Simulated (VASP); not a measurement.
# Ti (P6/mmm) in VASP: a series of runs, part 2 of 2

VASP 6.6.1. Earlier steps stand in the parts before.

### Step 4. Single point, r2SCAN

The input, POSCAR:

```
Ti
1.0
    4.6000000000      0.0000000000      0.0000000000
   -2.3000000000      3.9837168600      0.0000000000
    0.0000000000      0.0000000000      2.8200000000
Ti
3
Direct
    0.0000000000      0.0000000000      0.0000000000
    0.3333333333      0.6666666667      0.5000000000
    0.6666666667      0.3333333333      0.5000000000
```

The input, INCAR.step1:

```
ALGO = Normal ; EDIFF = 1E-5
ENCUT = 550 ; GGA = PE
GGA_COMPAT = False ; ISMEAR = -1
LASPH = True ; LCHARG = False
LREAL = False ; LWAVE = True
NBANDS = 25 ; NELM = 120
PREC = Accurate ; SIGMA = 0.1
```

The input, INCAR.step2:

```
ALGO = Normal ; EDIFF = 1E-6
ENCUT = 550 ; GGA_COMPAT = False
ISIF = 2 ; ISMEAR = -1
ISTART = 1 ; LASPH = True
LCHARG = True ; LELF = True
LMIXTAU = True ; LREAL = False
LVHAR = True ; LWAVE = False
METAGGA = R2SCAN ; NBANDS = 25
NELM = 120 ; PREC = Accurate
SIGMA = 0.1
```

The input, KPOINTS:

```
k-points
0
Gamma
  2 2 3
```

Potentials or basis: VASP PAW PBE potentials, release 64 (Ti_sv).

Command:

```
> cat potpaw_PBE.64/Ti_sv/POTCAR > POTCAR
> cp INCAR.step1 INCAR
> mpirun -np 1 vasp_std > vasp.out
> cp INCAR.step2 INCAR
> mpirun -np 1 vasp_std > vasp.out
```

OUTCAR:

```text
EDIFF = 1E-6
   ENCUT = 550
   ISIF = 2
   ISMEAR = -1
   ISTART = 1
   LASPH = True
   LREAL = False
   METAGGA = R2SCAN
   NELM = 120
   PREC = Accurate

 ion  position               nearest neighbor table
   1  0.000  0.000  0.000-
   2  0.333  0.667  0.500-   3 2.66   3 2.66   3 2.66
   3  0.667  0.333  0.500-   2 2.66   2 2.66   2 2.66

  LATTYP: Found a hexagonal cell.
 ALAT       =     4.6000000000
 C/A-ratio  =     0.6130434783

  Lattice vectors:

 A1 = (   4.6000000000,   0.0000000000,   0.0000000000)
 A2 = (  -2.3000000000,   3.9837168600,   0.0000000000)
 A3 = (   0.0000000000,   0.0000000000,   2.8200000000)

Analysis of symmetry for initial positions (statically):
=====================================================================
 Subroutine PRICEL returns:
 Original cell was already a primitive cell.

 Routine SETGRP: Setting up the symmetry group for a
 hexagonal supercell.

 Subroutine GETGRP returns: Found 24 space group operations
 (whereof 24 operations were pure point group operations)
 out of a pool of 24 trial point group operations.

The static configuration has the point symmetry D_6h.

Analysis of symmetry for dynamics (positions and initial velocities):
=====================================================================
 Subroutine PRICEL returns:
 Original cell was already a primitive cell.

 Routine SETGRP: Setting up the symmetry group for a
 hexagonal supercell.

 Subroutine GETGRP returns: Found 24 space group operations
 (whereof 24 operations were pure point group operations)
 out of a pool of 24 trial point group operations.

The dynamic configuration has the point symmetry D_6h.

 Subroutine INISYM returns: Found 24 space group operations
 (whereof 24 operations are pure point group operations),
 and found     1 'primitive' translations

[... 88 lines left out ...]
   EMIN   =  10.00;   EMAX   =-10.00  energy-range for DOS
   EFERMI =   0.00;   METHOD = LEGACY
   ISMEAR =    -1;   SIGMA  =   0.10  broadening in eV -4-tet -1-fermi 0-gaus
   EFERMI_NEDOS =   21; number of points for ismear=-14 and -15
   IALGO  =     38    algorithm
   IMIX   =      4    mixing-type and parameters
     AMIX     =   0.40;   BMIX     =  1.00
     AMIX_MAG =   1.60;   BMIX_MAG =  1.00
  volume/ion in A,a.u.               =      17.23       116.24
  Fermi-wavevector in a.u.,A,eV,Ry     =   1.451255  2.742475 28.655807  2.106142
  Thomas-Fermi vector in A             =   2.568774
   LORBIT       =      0    0 simple, 1 ext, 2 COOP (PROOUT), +10 PAW based schemes
   METAGGA = R2SCAN    functional components
   LHFCALC =     F    Hartree Fock is set to
   AEXX    =    0.0000 exact exchange contribution
   IVDW    =     0    specifies the selected vdW correction
   LEPSILON=     F    determine dielectric tensor
   LRPA    =     F    only Hartree local field effects (RPA)
 non-spin polarized calculation
  energy-cutoff  :      550.00
  volume of cell :       51.68
 maximum number of plane-waves:      1529
 NGX is ok and might be reduce to    36

 number of electron      35.9999981 magnetization

 Free energy of the ion-electron system (eV)
  ---------------------------------------------------
  ext. energy  EPLUGINS =         0.00000000
  ---------------------------------------------------
  free energy    TOTEN  =       -38.88775351 eV

  energy without entropy =      -38.78655110  energy(sigma->0) =      -38.83715230

 E-fermi :   8.3248     XC(G=0): -12.4230

 val. band max:        8.1230988189   @ k =   0.5000   0.0000   0.0000
 cond. band min:       8.4476290735   @ k =   0.0000   0.0000   0.0000
 fundamental gap:      0.3245302546
 Fermi energy:         8.3247791207

 k-point     1 :       0.0000    0.0000    0.0000
  band No.  band energies     occupation
      1     -50.8489      2.00000
      2     -50.4493      2.00000
      3     -50.2849      2.00000
      4     -26.1310      2.00000
      5     -26.1310      2.00000
      6     -25.8917      2.00000
[... 101 lines left out ...]
     24      11.2033      0.00000
     25      11.4065      0.00000

------------------------ aborting loop because EDIFF is reached ----------------------------------------

  FORCE on cell =-STRESS in cart. coord.  units (eV):
  Direction    XX          YY          ZZ          XY          YZ          ZX
  --------------------------------------------------------------------------------------
  -------------------------------------------------------------------------------------
  Total       -1.0977930     -1.0977930     -1.0819322      0.0000000      0.0000000      0.0000000
  in kB      -34.0357748    -34.0357748    -33.5440282      0.0000000      0.0000000      0.0000000
  external PRESSURE =     -33.8718593 kB  Pullay stress =       0.0000000 kB

 VOLUME and BASIS-vectors are now :
 -----------------------------------------------------------------------------
  energy-cutoff  :      550.00
  volume of cell :       51.68
      direct lattice vectors                 reciprocal lattice vectors
     4.600000000  0.000000000  0.000000000     0.217391304  0.125510928  0.000000000
    -2.300000000  3.983716860  0.000000000     0.000000000  0.251021856  0.000000000
     0.000000000  0.000000000  2.820000000     0.000000000  0.000000000  0.354609929

 POSITION                                       TOTAL-FORCE (eV/Angst)
 -----------------------------------------------------------------------------------
      0.00000      0.00000      0.00000         0.000000     -0.000000      0.000000
     -0.00000      2.65581      1.41000         0.000000     -0.000000     -0.000000
      2.30000      1.32791      1.41000        -0.000000      0.000000      0.000000
 -----------------------------------------------------------------------------------
    total drift:                                0.000000      0.000000     -0.000000

  FREE ENERGIE OF THE ION-ELECTRON SYSTEM (eV)
  ---------------------------------------------------
  free  energy   TOTEN  =       -38.8877535071 eV

  energy  without entropy=      -38.7865510957  energy(sigma->0) =      -38.83715230
```

OSZICAR.step1:

```text
N       E                     dE             d eps       ncg     rms          rms(c)
DAV:   1     0.438219195833E+03    0.43822E+03   -0.19538E+04   200   0.188E+03
DAV:   2     0.216412937468E+02   -0.41658E+03   -0.40915E+03   200   0.529E+02
DAV:   3    -0.228677314616E+02   -0.44509E+02   -0.43711E+02   398   0.152E+02
DAV:   4    -0.261624684164E+02   -0.32947E+01   -0.32690E+01   254   0.355E+01
DAV:   5    -0.264239965117E+02   -0.26153E+00   -0.26140E+00   344   0.842E+00    0.147E+01
DAV:   6    -0.236103382946E+02    0.28137E+01   -0.11463E+01   251   0.321E+01    0.409E+00
DAV:   7    -0.240988577521E+02   -0.48852E+00   -0.48359E+00   308   0.156E+01    0.631E+00
DAV:   8    -0.235395054207E+02    0.55935E+00   -0.32008E+00   293   0.883E+00    0.211E+00
DAV:   9    -0.235703860710E+02   -0.30881E-01   -0.21023E-01   269   0.438E+00    0.509E-01
DAV:  10    -0.235675803195E+02    0.28058E-02   -0.13824E-02   275   0.123E+00    0.154E-01
DAV:  11    -0.235678703780E+02   -0.29006E-03   -0.22990E-03   318   0.380E-01    0.638E-02
DAV:  12    -0.235678147183E+02    0.55660E-04   -0.32783E-04   275   0.147E-01    0.310E-02
DAV:  13    -0.235678140170E+02    0.70124E-06   -0.71312E-05   268   0.928E-02
   1 F= -.23567814E+02 E0= -.23508080E+02  d E =-.119468E+00
```

Wall time 49 s (1 thread of Intel Xeon 8481C, shared host); peak memory 0.17 GiB.

The run converged, but its numbers aren't listed here, since they failed a check.

Caveat: the k points lie up to 0.79 Å⁻¹ apart; the mesh shows a gap though the element is a metal; the PAW data sets were made with another functional, which shifts forces and pressure a little.
